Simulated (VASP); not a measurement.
# TeWSe in VASP: single point with LDA

Aim: the single point of TeWSe with LDA.

Program: VASP 6.6.1. These are calculated values, not measurements. Logs are shortened: lines on timing, memory, paths and dates and some standing lists are left out, and cuts for length are marked.

## 1. The cell of the first run

The cell holds a slab with vacuum, 3 atoms: a = 3.303 Å, b = 3.303 Å, c = 24.840 Å, α = 90.00°, β = 90.00°, γ = 120.00°.

## 2. Single point, LDA

File INCAR:

```
SYSTEM = TeWSe
PREC = Accurate
ENCUT = 400
EDIFF = 1E-6
ISMEAR = 0
SIGMA = 0.04
LREAL = .FALSE.
LASPH = .TRUE.
NELM = 120
ALGO = Normal
ISIF = 2
LWAVE = .FALSE.
LCHARG = .TRUE.
LDIPOL = .TRUE.
IDIPOL = 3
DIPOL = 0.5 0.5 0.627
LELF = .TRUE.
LVHAR = .TRUE.
LVACPOTAV = .TRUE.
NBANDS = 20
GGA_COMPAT = .FALSE.
NELMDL = -8
```

File KPOINTS:

```
Automatic mesh
0
G
  12 12 1
  0 0 0
```

File POSCAR:

```
TeWSe
1.0
    3.3029713055      0.0000000000      0.0000000000
   -1.6514856528      2.8604570585      0.0000000000
    0.0000000000      0.0000000000     24.8400000000
Se W Te
1 1 1
Direct
    0.3333333333      0.6666666667      0.5582077705
    0.6666666667      0.3333333333      0.6240270765
    0.3333333333      0.6666666667      0.6998347859
```

Potentials or basis: VASP PAW LDA potentials, release 64 (Se, W_sv, Te).

Run with:

```
cat potpaw_LDA.64/Se/POTCAR potpaw_LDA.64/W_sv/POTCAR potpaw_LDA.64/Te/POTCAR > POTCAR
mpirun -np 1 vasp_std > vasp.out
```

OUTCAR:

```text
SYSTEM = TeWSe
   PREC = Accurate
   ENCUT = 400
   EDIFF = 1E-6
   ISMEAR = 0
   LREAL = .FALSE.
   LASPH = .TRUE.
   NELM = 120
   ISIF = 2
   NELMDL = -8

 ion  position               nearest neighbor table
   1  0.333  0.667  0.558-   2 2.51   2 2.51   2 2.51
   2  0.667  0.333  0.624-   1 2.51   1 2.51   1 2.51   3 2.68   3 2.68   3 2.68
   3  0.333  0.667  0.700-   2 2.68   2 2.68   2 2.68

  LATTYP: Found a hexagonal cell.
 ALAT       =     3.3029713055
 C/A-ratio  =     7.5205013009

  Lattice vectors:

 A1 = (   3.3029713055,   0.0000000000,   0.0000000000)
 A2 = (  -1.6514856528,   2.8604570585,   0.0000000000)
 A3 = (   0.0000000000,   0.0000000000,  24.8400000000)

Analysis of symmetry for initial positions (statically):
=====================================================================
 Subroutine PRICEL returns:
 Original cell was already a primitive cell.

 Routine SETGRP: Setting up the symmetry group for a
 hexagonal supercell.

 Subroutine GETGRP returns: Found  6 space group operations
 (whereof  6 operations were pure point group operations)
 out of a pool of 24 trial point group operations.

The static configuration has the point symmetry C_3v.

Analysis of symmetry for dynamics (positions and initial velocities):
=====================================================================
 Subroutine PRICEL returns:
 Original cell was already a primitive cell.

 Routine SETGRP: Setting up the symmetry group for a
 hexagonal supercell.

 Subroutine GETGRP returns: Found  6 space group operations
 (whereof  6 operations were pure point group operations)
 out of a pool of 24 trial point group operations.

The dynamic configuration has the point symmetry C_3v.

 Subroutine INISYM returns: Found  6 space group operations
 (whereof  6 operations are pure point group operations),
 and found     1 'primitive' translations

----------------------------------------------------------------------------------------

                                     Primitive cell

  volume of cell :     234.6885

  direct lattice vectors                    reciprocal lattice vectors
     3.302971305  0.000000000  0.000000000     0.302757701  0.174797240  0.000000000
    -1.651485653  2.860457059  0.000000000     0.000000000  0.349594481  0.000000000
     0.000000000  0.000000000 24.840000000     0.000000000  0.000000000  0.040257649

  length of vectors
     3.302971305  3.302971305 24.840000000     0.349594481  0.349594481  0.040257649

  position of ions in fractional coordinates (direct lattice)
     0.333333333  0.666666667  0.558207770
     0.666666667  0.333333333  0.624027076
     0.333333333  0.666666667  0.699834786

  ion indices of the primitive-cell ions
   primitive index   ion index
                 1           1
                 2           2
                 3           3

----------------------------------------------------------------------------------------

 KPOINTS: Automatic mesh

Automatic generation of k-mesh.
 Grid dimensions read from file:
 generate k-points for:   12   12    1

 Generating k-lattice:

  Cartesian coordinates                     Fractional coordinates (reciprocal lattice)
     0.025229808  0.014566437  0.000000000     0.083333333 -0.000000000  0.000000000
     0.000000000  0.029132873  0.000000000     0.000000000  0.083333333  0.000000000
     0.000000000  0.000000000  0.040257649     0.000000000  0.000000000  1.000000000

  Length of vectors
     0.029132873  0.029132873  0.040257649

  Shift w.r.t. Gamma in fractional coordinates (k-lattice)
     0.000000000  0.000000000  0.000000000

 Subroutine IBZKPT returns following result:
 ===========================================

 Found     19 irreducible k-points:

 Following reciprocal coordinates:
            Coordinates               Weight
  0.000000  0.000000  0.000000      1.000000
  0.083333 -0.000000  0.000000      6.000000
  0.166667 -0.000000  0.000000      6.000000
  0.250000  0.000000  0.000000      6.000000
  0.333333 -0.000000  0.000000      6.000000
  0.416667  0.000000  0.000000      6.000000
[... 11 lines left out ...]
  0.333333  0.250000  0.000000     12.000000
  0.333333  0.333333  0.000000      2.000000
   k-points           NKPTS =     19   k-points in BZ     NKDIM =     19   number of bands    NBANDS=     20
   number of dos      NEDOS =    301   number of ions     NIONS =      3
   total plane-waves  NPLWV =  93312
   dimension x,y,z NGX =    24 NGY =   24 NGZ =  162
   dimension x,y,z NGXF=    48 NGYF=   48 NGZF=  324
   ions per type =               1   1   1
   NGX,Y,Z   is equivalent  to a cutoff of  12.08, 12.08, 10.84 a.u.
   NGXF,Y,Z  is equivalent  to a cutoff of  24.16, 24.16, 21.68 a.u.
 SYSTEM =  TeWSe
   PREC   = accura    normal or accurate (medium, high low for compatibility)
   ISTART =      0    job   : 0-new  1-cont  2-samecut
   ICHARG =      2    charge: 1-file 2-atom 10-const
   ISPIN  =      1    spin polarized calculation?
   LNONCOLLINEAR =      F non collinear calculations
   LSORBIT =      F    spin-orbit coupling
   LASPH  =      T    aspherical Exc in radial PAW
   ENCUT  =  400.0 eV  29.40 Ry    5.42 a.u.   5.39  5.39 40.51*2*pi/ulx,y,z
   NELM   =    120;   NELMIN=  2; NELMDL= -8     # of ELM steps
   EDIFF  = 0.1E-05   stopping-criterion for ELM
   LREAL  =      F    real-space projection
   EDIFFG = 0.1E-04   stopping-criterion for IOM
   NSW    =      0    number of steps for IOM
   IBRION =     -1    ionic relax: 0-MD 1-quasi-New 2-CG
   NFREE  =      0    steps in history (QN), initial steepest desc. (CG)
   ISIF   =      2    stress and relaxation
   ISYM   =      2    0-nonsym 1-usesym 2-fastsym
   POTIM  = 0.5000    time-step for ionic-motion
   TEBEG  =    0.0;   TEEND  =   0.0 temperature during run
   PSTRESS=    0.0 pullay stress
   NELECT =      26.0000    total number of electrons
   NUPDOWN=      -1.0000    fix difference up-down
   EMIN   =  10.00;   EMAX   =-10.00  energy-range for DOS
   EFERMI =   0.00;   METHOD = LEGACY
   ISMEAR =     0;   SIGMA  =   0.04  broadening in eV -4-tet -1-fermi 0-gaus
   EFERMI_NEDOS =   21; number of points for ismear=-14 and -15
   IALGO  =     38    algorithm
   IMIX   =      4    mixing-type and parameters
     AMIX     =   0.40;   BMIX     =  1.00
     AMIX_MAG =   1.60;   BMIX_MAG =  1.00
  volume/ion in A,a.u.               =      78.23       527.92
  Fermi-wavevector in a.u.,A,eV,Ry     =   0.786265  1.485824  8.411283  0.618212
  Thomas-Fermi vector in A             =   1.890768
   LORBIT       =      0    0 simple, 1 ext, 2 COOP (PROOUT), +10 PAW based schemes
   GGA     = CA    functional components
   LHFCALC =     F    Hartree Fock is set to
   AEXX    =    0.0000 exact exchange contribution
   IVDW    =     0    specifies the selected vdW correction
   LEPSILON=     F    determine dielectric tensor
   LRPA    =     F    only Hartree local field effects (RPA)
 non-spin polarized calculation
 Gauss-broadening in eV      SIGMA  =   0.04
  energy-cutoff  :      400.00
  volume of cell :      234.69
 maximum number of plane-waves:      4341
 NGX is ok and might be reduce to    24
   NGX = 11   NGY = 11   NGZ = 81

 dipolmoment           0.000000      0.000000      0.000001 electrons x Angstroem

 number of electron      25.9999997 magnetization

 dipolmoment           0.000000      0.000000     -0.036362 electrons x Angstroem

 Free energy of the ion-electron system (eV)
  ---------------------------------------------------
  ext. energy  EPLUGINS =         0.00000000
  ---------------------------------------------------
  free energy    TOTEN  =       -22.88179213 eV

  energy without entropy =      -22.88179213  energy(sigma->0) =      -22.88179213

 E-fermi :  -1.3384     XC(G=0):  -3.4982

 val. band max:       -1.7050952531   @ k =   0.3333   0.3333   0.0000
 cond. band min:      -0.2251291442   @ k =   0.1667   0.1667   0.0000
 fundamental gap:      1.4799661089
 Fermi energy:        -1.3383971167

 k-point     1 :       0.0000    0.0000    0.0000
  band No.  band energies     occupation
      1     -74.9869      2.00000
      2     -39.5663      2.00000
      3     -39.3675      2.00000
      4     -39.3675      2.00000
      5     -16.0751      2.00000
      6     -14.6482      2.00000
[... 12 lines left out ...]
     19       3.2634      0.00000
     20       3.4697      0.00000

 k-point     2 :       0.0833   -0.0000    0.0000
  band No.  band energies     occupation
      1     -74.9862      2.00000
      2     -39.5632      2.00000
      3     -39.3830      2.00000
      4     -39.3711      2.00000
      5     -15.9703      2.00000
      6     -14.5664      2.00000
[... 12 lines left out ...]
     19       3.4805      0.00000
     20       3.6045      0.00000

 k-point     3 :       0.1667   -0.0000    0.0000
  band No.  band energies     occupation
      1     -74.9843      2.00000
      2     -39.5548      2.00000
      3     -39.4253      2.00000
      4     -39.3811      2.00000
      5     -15.6743      2.00000
      6     -14.3212      2.00000
[... 12 lines left out ...]
     19       3.8866      0.00000
     20       3.9884      0.00000

 k-point     4 :       0.2500    0.0000    0.0000
  band No.  band energies     occupation
      1     -74.9818      2.00000
      2     -39.5434      2.00000
      3     -39.4825      2.00000
      4     -39.3946      2.00000
      5     -15.2454      2.00000
      6     -13.9136      2.00000
[... 314 lines left out ...]
 k-point    18 :       0.3333    0.2500    0.0000
  band No.  band energies     occupation
      1     -74.9758      2.00000
      2     -39.5560      2.00000
      3     -39.5162      2.00000
      4     -39.4875      2.00000
      5     -14.1335      2.00000
      6     -12.1976      2.00000
[... 12 lines left out ...]
     19       4.9936      0.00000
     20       6.1136      0.00000

 k-point    19 :       0.3333    0.3333    0.0000
  band No.  band energies     occupation
      1     -74.9754      2.00000
      2     -39.5380      2.00000
      3     -39.5150      2.00000
      4     -39.5147      2.00000
      5     -14.0676      2.00000
      6     -12.0470      2.00000
[... 12 lines left out ...]
     19       4.4368      0.00000
     20       6.4602      0.00000

------------------------ aborting loop because EDIFF is reached ----------------------------------------

  FORCE on cell =-STRESS in cart. coord.  units (eV):
  Direction    XX          YY          ZZ          XY          YZ          ZX
  --------------------------------------------------------------------------------------
  -------------------------------------------------------------------------------------
  Total        1.6118666      1.6118666      0.2207367     -0.0000000      0.0000000      0.0000000
  in kB       11.0039306     11.0039306      1.5069307     -0.0000000      0.0000000      0.0000000
  external PRESSURE =       7.8382640 kB  Pullay stress =       0.0000000 kB

 VOLUME and BASIS-vectors are now :
 -----------------------------------------------------------------------------
  energy-cutoff  :      400.00
  volume of cell :      234.69
      direct lattice vectors                 reciprocal lattice vectors
     3.302971305  0.000000000  0.000000000     0.302757701  0.174797240  0.000000000
    -1.651485653  2.860457059  0.000000000     0.000000000  0.349594481  0.000000000
     0.000000000  0.000000000 24.840000000     0.000000000  0.000000000  0.040257649

 POSITION                                       TOTAL-FORCE (eV/Angst)
 -----------------------------------------------------------------------------------
     -0.00000      1.90697     13.86588         0.000000      0.000000     -0.045668
      1.65149      0.95349     15.50083        -0.000000     -0.000000     -0.043444
     -0.00000      1.90697     17.38390         0.000000     -0.000000      0.089112
 -----------------------------------------------------------------------------------
    total drift:                                0.000000     -0.000000     -0.000500

  FREE ENERGIE OF THE ION-ELECTRON SYSTEM (eV)
  ---------------------------------------------------
  free  energy   TOTEN  =       -22.8817921306 eV

  energy  without entropy=      -22.8817921306  energy(sigma->0) =      -22.88179213

 vacuum level on the upper side and lower side of the slab         3.133         3.830
```

Wall time 2.3 min (1 thread of Intel Xeon 8481C, shared host); peak memory 0.27 GiB.

What came out:

* Free energy: -22.8818 eV
* Largest force: 0.089 eV/Å
* Band gap on the k mesh: 1.48 eV (least direct gap 1.78 eV)

Forces on the atoms (eV/Å):
```
Se   0.000  0.000 -0.046
W    0.000  0.000 -0.043
Te   0.000  0.000  0.089
```

Levels at points of the mesh, in eV from the valence-band top:
```tsv
k point	band 11	band 12	band 13	band 14	band 15	band 16
(0.00, 0.00, 0.00)	-0.62	-0.62	-0.47	3.23	3.23	4.03
(0.50, 0.00, 0.00)	-2.09	-0.92	-0.24	2.39	2.55	3.63
```

Caveat: spin-orbit coupling is left out, which moves the levels of the heavy elements.
